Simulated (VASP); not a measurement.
A run of VASP 6.6.1 is set up as follows.

File INCAR:

```
PREC     = Accurate       # precision mode
ENCUT    = 600            # plane-wave cutoff, eV
EDIFF    = 1E-6           # SCF threshold, eV
ISMEAR   = 0              # smearing method
SIGMA    = 0.1            # smearing width, eV
LREAL    = F              # projectors in reciprocal space
LASPH    = T              # aspherical terms in the spheres
NELM     = 120            # most SCF steps
ALGO     = Normal         # electronic algorithm
ISIF     = 2              # what is computed and relaxed
LWAVE    = F              # write WAVECAR
LCHARG   = T              # write CHGCAR
GGA      = PE             # functional
LELF     = T              # ELF
LVHAR    = T            
NBANDS   = 9              # bands
GGA_COMPAT= F
```

Contents of KPOINTS:

```
Automatic mesh
0
Gamma
  15 15 8
```

The input POSCAR:

```
Mg
1.0
    3.2097831178      0.0000000000      0.0000000000
   -1.6048915589      2.7797537207      0.0000000000
    0.0000000000      0.0000000000      5.1412065700
Mg
2
Direct
    0.3333333333      0.6666666667      0.2500000000
    0.6666666667      0.3333333333      0.7500000000
```

Potentials or basis: VASP PAW PBE potentials, release 64 (Mg).

Command:

```sh
$ cat potpaw_PBE.64/Mg/POTCAR > POTCAR
$ mpirun -np 1 vasp_std > vasp.out
```

Q: Estimate the band gap on the k mesh.

A: Zero (bands 2 and 3 overlap by 2.01 eV).

Q: What does it give for the pressure?

A: -0.1 GPa.

Time and hardware: the PBE single point behind this (2 atoms in its input) took 59 s of wall time on one MPI rank of Intel Xeon (Emerald Rapids). The host was shared, so the time is rough.
